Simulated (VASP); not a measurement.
Write the native input for VASP 6.6.1 that does the following.

```yaml
Task: density of states
Functional: PBE
Potentials_or_basis: VASP PAW PBE potentials, release 64 (Ga_d, N)
Cutoff: 520 eV
k_mesh: 8 × 5 × 1
Occupations: fermi-dirac, width 0.02 eV
Spin: no spin polarisation
Dipole_correction: yes
k_mesh_for_the_DOS: 12 × 8 × 1
Occupations_for_the_DOS: tetrahedron
Further_INCAR_settings: ALGO = Normal; EDIFF = 1e-06
```

Slab: GaN (GaN (10-10), 4 layers), a slab with vacuum.

```
Ga N
1.0
     3.21819    0.00000    0.00000
     0.00000    5.24283    0.00000
     0.00000    0.00000   19.71600
Ga N
4 4
Direct
  0.00000 0.06165 0.40576
  0.50000 0.56165 0.45288
  0.50000 0.06165 0.54712
  0.00000 0.56165 0.59424
  0.00000 0.43835 0.40576
  0.50000 0.93835 0.45288
  0.50000 0.43835 0.54712
  0.00000 0.93835 0.59424
```

These files were run (other wordings do the same):

POSCAR

```
GaN
1.0
    3.2181862426      0.0000000000      0.0000000000
    0.0000000000      5.2428332618      0.0000000000
    0.0000000000      0.0000000000     19.7160000000
Ga N
4 4
Direct
    0.0000000000      0.0616477750      0.4057607680
    0.5000000000      0.5616477750      0.4528803843
    0.5000000000      0.0616477750      0.5471196157
    0.0000000000      0.5616477750      0.5942392320
    0.0000000000      0.4383522250      0.4057607680
    0.5000000000      0.9383522250      0.4528803843
    0.5000000000      0.4383522250      0.5471196157
    0.0000000000      0.9383522250      0.5942392320
```

INCAR.step1

```
SYSTEM = GaN
PREC = Accurate
ENCUT = 520
EDIFF = 1E-6
ISMEAR = -1
SIGMA = 0.02
LREAL = .False.
LASPH = .True.
NELM = 60
ALGO = Normal
ISIF = 2
LWAVE = .False.
LCHARG = .True.
LDIPOL = .True.
IDIPOL = 3
DIPOL = 0.5 0.5 0.500
GGA = PE
NBANDS = 46
```

KPOINTS.step1

```
regular mesh
0
Gamma
  8 5 1
  0 0 0
```

INCAR.step2

```
SYSTEM = GaN
PREC = Accurate
ENCUT = 520
EDIFF = 1E-6
ISMEAR = -5
SIGMA = 0.02
LREAL = .False.
LASPH = .True.
NELM = 60
ALGO = Normal
ISIF = 2
LWAVE = .False.
LCHARG = .False.
LDIPOL = .True.
IDIPOL = 3
DIPOL = 0.5 0.5 0.500
GGA = PE
LORBIT = 10
NEDOS = 2001
ICHARG = 11
```

KPOINTS.step2

```
regular mesh
0
Gamma
  12 8 1
  0 0 0
```

Potentials or basis: VASP PAW PBE potentials, release 64 (Ga_d, N).

The run is started by

```console
$ cat potpaw_PBE.64/Ga_d/POTCAR potpaw_PBE.64/N/POTCAR > POTCAR
$ cp INCAR.step1 INCAR
$ cp KPOINTS.step1 KPOINTS
$ mpirun -np 1 vasp_std > vasp.out
$ cp INCAR.step2 INCAR
$ cp KPOINTS.step2 KPOINTS
$ mpirun -np 1 vasp_std > vasp.out
```

Results of the run:

```yaml
Valence_electrons_inside_the_program's_atomic_spheres: Ga 11.64, 11.79; N 3.62, 3.71
```

Wall time 13 min on 1 thread of Oxide Virtual Turin-like Processor (shared host), peak memory 0.56 GiB.
